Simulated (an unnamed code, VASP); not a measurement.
## Ga2AsP: VASP beside the unnamed code

INCAR

```
SYSTEM = Ga2AsP
PREC = Accurate ; ENCUT = 520
EDIFF = 1E-7 ; ISMEAR = 0
SIGMA = 0.1 ; LREAL = .FALSE.
LASPH = .TRUE. ; NELM = 100
ALGO = Normal ; ISIF = 2
LWAVE = .FALSE. ; LCHARG = .FALSE.
GGA = PE ; NBANDS = 26
```

Contents of KPOINTS:

```
Automatic mesh
0
G
  6 6 4
  0 0 0
```

Contents of POSCAR:

```
Ga2AsP
1.0
    4.3558743300      0.0000000000      0.0000000000
   -2.1779371700      3.7722978300      0.0000000000
    0.0000000000      0.0000000000      5.3321424100
Ga P As
2 1 1
Direct
    0.3333333300      0.6666666700      0.0000000000
    0.6666666700      0.3333333300      0.0000000000
    0.0000000000      0.0000000000      0.5000000000
    0.0000000000      0.0000000000      0.0000000000
```

Input for the unnamed code:

```yaml
crystal:
  lattice:
    - [4.35587433, 0.0, 0.0]
    - [-2.17793717, 3.77229783, 0.0]
    - [0.0, 0.0, 5.33214241]
  atoms:
    - { symbol: Ga, position: [0.33333333, 0.66666667, 0.0] }
    - { symbol: Ga, position: [0.66666667, 0.33333333, 0.0] }
    - { symbol: P, position: [0.0, 0.0, 0.5] }
    - { symbol: As, position: [0.0, 0.0, 0.0] }
basis:
  ecutwfc: 420
kpoints:
  mp_grid: { grid: [6, 6, 4] }
hamiltonian:
  xc: pbe
scf:
  occupations: { method: gaussian, width: 0.1 }
  lower_state_search: "off"
output:
  forces: true
  stress: true
  eigenvalues: true
```

Alike in both runs: task single point; functional PBE; k mesh 6 × 6 × 4; occupations gaussian, width 0.1 eV; no spin polarisation.

```csv
,VASP,unnamed code
version,VASP 6.6.1,unnamed code
potentials or method,"VASP PAW PBE potentials, release 64 (Ga_d, P, As), cutoff 520 eV","scalar-relativistic, plane waves, PAW"
valence electrons in the cell,36,46
```

VASP gave:

| Quantity | Value |
| --- | --- |
| gap on the k mesh at the Fermi level (eV) | none |
| pressure (GPa) | 11.7 |
| traceless stress, the component that is largest in VASP (GPa) | -16.69 |

Task: Which values does the unnamed code return?

Result: gap on the k mesh at the Fermi level (eV): none; pressure (GPa): 11.5; traceless stress, the component that is largest in VASP (GPa): -16.48.

A gap of «none» marks a metal or a gap that the smearing closes. With one functional, cell and mesh, what is left measures potentials, basis and numerics. VASP's potentials hold 36 valence electrons a cell and the unnamed code's 46, so a difference there can come from the potentials and not from the codes.

How long it took:

|  | VASP | unnamed code |
| --- | --- | --- |
| wall time | not given | 3.7 s |
| run on | 1 core | 1 thread |
| processor | AMD EPYC 9R14 (Zen 4) | Intel Xeon Platinum 8259CL (Skylake/Cascade Lake) |
| launch command | `mpirun -np 1 vasp_std > vasp.out` | `dft run input.yaml --threads 1 --pin off --max-ram 2560MiB --backend cpu --events-out ev --progress --plain --runs-dir out` |

Each time is that of a single run on a host shared with other jobs, which can slow it. A time includes anything else that the run computed. The unnamed code was a development build. These times show the scale of the cost.
